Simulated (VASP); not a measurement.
# Cs in VASP: single point with PBEsol

Aim: the single point of Cs with PBEsol.

Program: VASP 6.6.1. These are calculated values, not measurements. Logs are shortened: lines on timing, memory, paths and dates and some standing lists are left out, and cuts for length are marked.

### 1 The cell of the first run

The cell holds a slab with vacuum, 5 atoms: a = 8.549 Å, b = 8.549 Å, c = 26.980 Å, α = 90.00°, β = 90.00°, γ = 120.00°.

### 2 Single point, PBEsol

Contents of POSCAR:

```
Cs
1.0
    8.5489140040      0.0000000000      0.0000000000
   -4.2744570020      7.4035767022      0.0000000000
    0.0000000000      0.0000000000     26.9802000000
Cs
5
Direct
    0.8333333330      0.1666666670      0.3706429336
    0.1666666670      0.8333333330      0.4353214666
    0.5000000000      0.5000000000      0.5000000000
    0.8333333330      0.1666666670      0.5646785334
    0.1666666670      0.8333333330      0.6293570664
```

Contents of INCAR.step1:

```
SYSTEM = Cs
PREC = Accurate
ENCUT = 520
EDIFF = 1E-6
ISMEAR = -1
SIGMA = 0.1
LREAL = .FALSE.
LASPH = .TRUE.
NELM = 60
ALGO = Normal
ISIF = 2
LWAVE = .FALSE.
LCHARG = .TRUE.
LDIPOL = .TRUE.
IDIPOL = 3
DIPOL = 0.5 0.5 0.500
GGA = PS
NBANDS = 30
```

Contents of KPOINTS.step1:

```
Automatic mesh
0
G
  6 6 1
  0 0 0
```

Contents of INCAR.step2:

```
SYSTEM = Cs
PREC = Accurate
ENCUT = 520
EDIFF = 1E-6
ISMEAR = -5
SIGMA = 0.1
LREAL = .FALSE.
LASPH = .TRUE.
NELM = 60
ALGO = Normal
ISIF = 2
LWAVE = .FALSE.
LCHARG = .FALSE.
LDIPOL = .TRUE.
IDIPOL = 3
DIPOL = 0.5 0.5 0.500
GGA = PS
LORBIT = 11
NEDOS = 1001
ICHARG = 11
```

Contents of KPOINTS.step2:

```
Automatic mesh
0
G
  9 9 1
  0 0 0
```

Potentials or basis: VASP PAW PBE potentials, release 64 (Cs_sv).

Started as:

```bash
$ cat potpaw_PBE.64/Cs_sv/POTCAR > POTCAR
$ cp INCAR.step1 INCAR
$ cp KPOINTS.step1 KPOINTS
$ mpirun -np 1 vasp_std > vasp.out
$ cp INCAR.step2 INCAR
$ cp KPOINTS.step2 KPOINTS
$ mpirun -np 1 vasp_std > vasp.out
```

OUTCAR:

```text
SYSTEM = Cs
   PREC = Accurate
   ENCUT = 520
   EDIFF = 1E-6
   ISMEAR = -5
   LREAL = .FALSE.
   LASPH = .TRUE.
   NELM = 60
   ISIF = 2
   GGA = PS
   LORBIT = 11
   ICHARG = 11

 ion  position               nearest neighbor table
   1  0.833  0.167  0.371-
   2  0.167  0.833  0.435-
   3  0.500  0.500  0.500-
   4  0.833  0.167  0.565-
   5  0.167  0.833  0.629-

  LATTYP: Found a hexagonal cell.
 ALAT       =     8.5489140040
 C/A-ratio  =     3.1559798107

  Lattice vectors:

 A1 = (   8.5489140040,   0.0000000000,   0.0000000000)
 A2 = (  -4.2744570020,   7.4035767022,   0.0000000000)
 A3 = (   0.0000000000,   0.0000000000,  26.9802000000)

Analysis of symmetry for initial positions (statically):
=====================================================================
 Subroutine PRICEL returns:
 Original cell was already a primitive cell.

 Routine SETGRP: Setting up the symmetry group for a
 hexagonal supercell.

 Subroutine GETGRP returns: Found 12 space group operations
 (whereof  4 operations were pure point group operations)
 out of a pool of 24 trial point group operations.

The static configuration has the point symmetry C_2h.
 The point group associated with its full space group is D_3d.

Analysis of symmetry for dynamics (positions and initial velocities):
=====================================================================
 Subroutine PRICEL returns:
 Original cell was already a primitive cell.

 Routine SETGRP: Setting up the symmetry group for a
 hexagonal supercell.

 Subroutine GETGRP returns: Found 12 space group operations
 (whereof  4 operations were pure point group operations)
 out of a pool of 24 trial point group operations.

The dynamic configuration has the point symmetry C_2h.
 The point group associated with its full space group is D_3d.

 Subroutine INISYM returns: Found 12 space group operations
 (whereof  4 operations are pure point group operations),
 and found     1 'primitive' translations

----------------------------------------------------------------------------------------

                                     Primitive cell

  volume of cell :    1707.6454
[... 94 lines left out ...]
   PSTRESS=    0.0 pullay stress
   NELECT =      45.0000    total number of electrons
   NUPDOWN=      -1.0000    fix difference up-down
   EMIN   =  10.00;   EMAX   =-10.00  energy-range for DOS
   EFERMI =   0.00;   METHOD = LEGACY
   ISMEAR =    -5;   SIGMA  =   0.10  broadening in eV -4-tet -1-fermi 0-gaus
   EFERMI_NEDOS =   21; number of points for ismear=-14 and -15
   IALGO  =     38    algorithm
   IMIX   =      4    mixing-type and parameters
     AMIX     =   0.40;   BMIX     =  1.00
     AMIX_MAG =   1.60;   BMIX_MAG =  1.00
  volume/ion in A,a.u.               =     341.53      2304.75
  Fermi-wavevector in a.u.,A,eV,Ry     =   0.487169  0.920616  3.229122  0.237334
  Thomas-Fermi vector in A             =   1.488311
   LORBIT       =     11    0 simple, 1 ext, 2 COOP (PROOUT), +10 PAW based schemes
   GGA     = PS    functional components
   LHFCALC =     F    Hartree Fock is set to
   AEXX    =    0.0000 exact exchange contribution
   IVDW    =     0    specifies the selected vdW correction
   LEPSILON=     F    determine dielectric tensor
   LRPA    =     F    only Hartree local field effects (RPA)
 non-spin polarized calculation
 Fermi weights with tetrahedron method with Bloechl corrections
  energy-cutoff  :      520.00
  volume of cell :     1707.65
 maximum number of plane-waves:     46028
 NGX is ok and might be reduce to    64

 number of electron      44.9999999 magnetization

 dipolmoment           0.000000      0.000000     -0.000000 electrons x Angstroem

 Free energy of the ion-electron system (eV)
  ---------------------------------------------------
  ext. energy  EPLUGINS =         0.00000000
  ---------------------------------------------------
  free energy    TOTEN  =        -3.97717109 eV

  energy without entropy =       -3.97717109  energy(sigma->0) =       -3.97717109

 E-fermi :  -1.1761     XC(G=0):  -2.3583

 val. band max:       -1.1688366796   @ k =   0.4444   0.1111   0.0000
 cond. band min:      -1.1559733818   @ k =   0.2222   0.2222   0.0000
 fundamental gap:      0.0128632978
 Fermi energy:        -1.1760720595

 k-point     1 :       0.0000    0.0000    0.0000
  band No.  band energies     occupation
      1     -25.3779      2.00000
      2     -25.3779      2.00000
      3     -25.0892      2.00000
      4     -25.0882      2.00000
      5     -25.0425      2.00000
      6     -12.1631      2.00000
[... 349 lines left out ...]
     26      -0.5569      0.00000
     27      -0.2621      0.00000

------------------------ aborting loop because EDIFF is reached ----------------------------------------

 vacuum level on the upper side and lower side of the slab       (xc-potential included)        -0.083        -0.083

  FORCE on cell =-STRESS in cart. coord.  units (eV):
  Direction    XX          YY          ZZ          XY          YZ          ZX
  --------------------------------------------------------------------------------------
  -------------------------------------------------------------------------------------
  Total       -0.5878222     -0.5878222     -0.3520740      0.0000000     -0.0000000      0.0000000
  in kB       -0.5515170     -0.5515170     -0.3303291      0.0000000     -0.0000000      0.0000000
  external PRESSURE =      -0.4777877 kB  Pullay stress =       0.0000000 kB

 VOLUME and BASIS-vectors are now :
 -----------------------------------------------------------------------------
  energy-cutoff  :      520.00
  volume of cell :     1707.65
      direct lattice vectors                 reciprocal lattice vectors
     8.548914004  0.000000000  0.000000000     0.116973922  0.067534925  0.000000000
    -4.274457002  7.403576702  0.000000000     0.000000000  0.135069851  0.000000000
     0.000000000  0.000000000 26.980200000     0.000000000  0.000000000  0.037064217

 POSITION                                       TOTAL-FORCE (eV/Angst)
 -----------------------------------------------------------------------------------
      6.41169      1.23393     10.00002         0.000000     -0.000000      0.023547
     -2.13723      6.16965     11.74506         0.000000     -0.000000      0.002564
      2.13723      3.70179     13.49010         0.000000     -0.000000      0.000000
      6.41169      1.23393     15.23514         0.000000      0.000000     -0.002564
     -2.13723      6.16965     16.98018        -0.000000      0.000000     -0.023547
 -----------------------------------------------------------------------------------
    total drift:                                0.000000      0.000000     -0.000000

  FREE ENERGIE OF THE ION-ELECTRON SYSTEM (eV)
  ---------------------------------------------------
  free  energy   TOTEN  =        -3.9771710855 eV

  energy  without entropy=       -3.9771710855  energy(sigma->0) =       -3.97717109

 vacuum level on the upper side and lower side of the slab         0.760         0.760

 total charge

# of ion       s       p       d       tot
------------------------------------------
    1        1.869   4.670   0.005   6.545
    2        1.866   4.672   0.008   6.546
    3        1.863   4.675   0.009   6.547
    4        1.866   4.672   0.008   6.546
    5        1.869   4.670   0.005   6.545
--------------------------------------------------
tot          9.334  23.359   0.036  32.729
```

OUTCAR.step1:

```text
SYSTEM = Cs
   PREC = Accurate
   ENCUT = 520
   EDIFF = 1E-6
   ISMEAR = -1
   LREAL = .FALSE.
   LASPH = .TRUE.
   NELM = 60
   ISIF = 2
[... 451 lines left out ...]
      6.41169      1.23393     15.23514         0.000000     -0.000000     -0.014080
     -2.13723      6.16965     16.98018        -0.000000     -0.000000     -0.030626
 -----------------------------------------------------------------------------------
    total drift:                               -0.000000     -0.000000     -0.000000

  FREE ENERGIE OF THE ION-ELECTRON SYSTEM (eV)
  ---------------------------------------------------
  free  energy   TOTEN  =        -4.0766895442 eV

  energy  without entropy=       -3.8847202088  energy(sigma->0) =       -3.98070488

 vacuum level on the upper side and lower side of the slab         0.760         0.760
```

OSZICAR.step1:

```text
N       E                     dE             d eps       ncg     rms          rms(c)
DAV:   1     0.401604288004E+03    0.40160E+03   -0.11953E+04   492   0.914E+02
DAV:   2     0.966157273121E+02   -0.30499E+03   -0.30022E+03   616   0.169E+02
DAV:   3    -0.120032181453E-01   -0.96628E+02   -0.96331E+02   524   0.903E+01
[... 15 lines left out ...]
DAV:  19    -0.407668271947E+01   -0.28682E-05   -0.78934E-07   424   0.179E-03    0.459E-04
DAV:  20    -0.407668590857E+01   -0.31891E-05   -0.40174E-07   364   0.145E-03    0.236E-04
DAV:  21    -0.407668718925E+01   -0.12807E-05    0.16925E-09   352   0.566E-04    0.215E-04
DAV:  22    -0.407668905454E+01   -0.18653E-05   -0.26236E-08   326   0.690E-04    0.115E-04
DAV:  23    -0.407668954419E+01   -0.48965E-06    0.17290E-08   310   0.314E-04
   1 F= -.40766895E+01 E0= -.39807049E+01  d E =-.191969E+00
```

Run time: 21 min. Hardware: 1 thread of Intel Xeon 8259CL, shared host; peak memory 1.5 GiB.

What came out:

```yaml
Valence_electrons_inside_the_program's_atomic_spheres: Cs 6.54, 6.55 (each value once)
```

Caveat: the PAW data sets were made with another functional, which shifts forces and pressure a little; spin-orbit coupling is left out, which moves the levels of the heavy elements.
